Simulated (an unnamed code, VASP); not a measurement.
Mg: VASP beside the unnamed code

```xyz
4
Lattice="3.1768 0.0000 0.0000 -1.5884 2.7512 0.0000 0.0000 0.0000 10.3189" Properties=species:S:1:pos:R:3 pbc="T T T"
Mg    1.5884    0.9171    7.7391
Mg    0.0000    0.0000    5.1594
Mg    0.0000    1.8341    2.5797
Mg    0.0000    0.0000    0.0000
```

Alike in both runs: functional PBE0; k mesh 6 × 6 × 2; occupations fermi-dirac, width 0.05 eV; no spin polarisation.

|  | VASP | unnamed code |
| --- | --- | --- |
| version | VASP 6.6.1 | unnamed code |
| potentials or method | VASP PAW PBE potentials, release 64 (Mg) | unnamed-code PAW |
| plane-wave cutoff (eV) | 520 | 420 |
| valence electrons in the cell | 8 | 40 |
| task | single point | projected density of states |

VASP gave:

| Quantity | Value |
| --- | --- |
| gap on the k mesh at the Fermi level (eV) | none |
| pressure (GPa) | 0.4 |
| traceless stress, the component that is largest in VASP (GPa) | 1.00 |

Question: Which values does the unnamed code return?

Answer: gap on the k mesh at the Fermi level (eV): none; pressure (GPa): 0.6; traceless stress, the component that is largest in VASP (GPa): 1.02.

A gap of «none» marks a metal or a gap that the smearing closes. With one functional, cell and mesh, what is left measures potentials, basis and numerics. VASP's potentials hold 8 valence electrons a cell and the unnamed code's 40, so a difference there can come from the potentials and not from the codes.

The k mesh is coarse, so the values compare programs but aren't converged.

Time and hardware:

|  | VASP | unnamed code |
| --- | --- | --- |
| wall time | not given | 22 s |
| run on | 1 core | 2 threads |
| processor | Intel Xeon Platinum 8124M (Skylake/Cascade Lake) | AMD EPYC 7R43 (Zen 3) |
| launch command | `mpirun -np 1 vasp_std > vasp.out` | `dft run input.yaml --threads 2 --pin off --max-ram 5632MiB --backend cpu --events-out ev --progress --plain --runs-dir out` |

Each run was timed once on a shared host, so it is rough. A run may also have computed things that aren't shown. The unnamed code was a development build.
